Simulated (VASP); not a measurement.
Here is a VASP 6.6.1 calculation.

File POSCAR:

```
PdSeO
1.0
    3.1712542349      0.0000000000      0.0000000000
   -1.5856271174      2.7463867293      0.0000000000
    0.0000000000      0.0000000000     29.7664869208
Pd O Se
1 1 1
Direct
    0.3333333333      0.6666666667      0.3100878569
    0.6666666667      0.3333333333      0.3463461745
    0.6666666667      0.3333333333      0.2506263171
```

The input INCAR.step1:

```
SYSTEM = PdSeO
PREC = Accurate
ENCUT = 520
ISMEAR = -1
SIGMA = 0.02
LREAL = .False.
LASPH = .True.
NELM = 60
LDIPOL = .True.
IDIPOL = 3
DIPOL = 0.5 0.5 0.302
NBANDS = 18
GGA = PE
ALGO = Normal
EDIFF = 1E-4
LWAVE = .True.
LCHARG = .False.
```

INCAR.step2

```
SYSTEM = PdSeO
PREC = Accurate
ENCUT = 520
EDIFF = 1E-6
ISMEAR = -1
SIGMA = 0.02
LREAL = .False.
LASPH = .True.
NELM = 60
ALGO = Normal
ISIF = 2
LWAVE = .False.
LCHARG = .False.
LDIPOL = .True.
IDIPOL = 3
DIPOL = 0.5 0.5 0.302
METAGGA = R2SCAN
LMIXTAU = .True.
NBANDS = 18
ISTART = 1
```

The input KPOINTS:

```
Automatic mesh
0
Gamma
  12 12 1
  0 0 0
```

Potentials or basis: VASP PAW PBE potentials, release 64 (Pd, O, Se).

Run with:

```console
$ cat potpaw_PBE.64/Pd/POTCAR potpaw_PBE.64/O/POTCAR potpaw_PBE.64/Se/POTCAR > POTCAR
$ cp INCAR.step1 INCAR
$ mpirun -np 1 vasp_std > vasp.out
$ cp INCAR.step2 INCAR
$ mpirun -np 1 vasp_std > vasp.out
```

(1) Estimate the largest force.

(2) What does it give for the band gap on the k mesh?

Answers

(1) 0.025 eV/Å.

(2) zero (bands 11 and 12 overlap by 0.28 eV).

Caveat: the PAW data sets were made with another functional, which shifts forces and pressure a little.

Timing: the r2SCAN single point behind this (3 atoms in its input) took 5.1 min of wall time on one MPI rank of Intel Xeon Platinum 8488C (Sapphire Rapids). The host was shared with other jobs, which can slow a run.
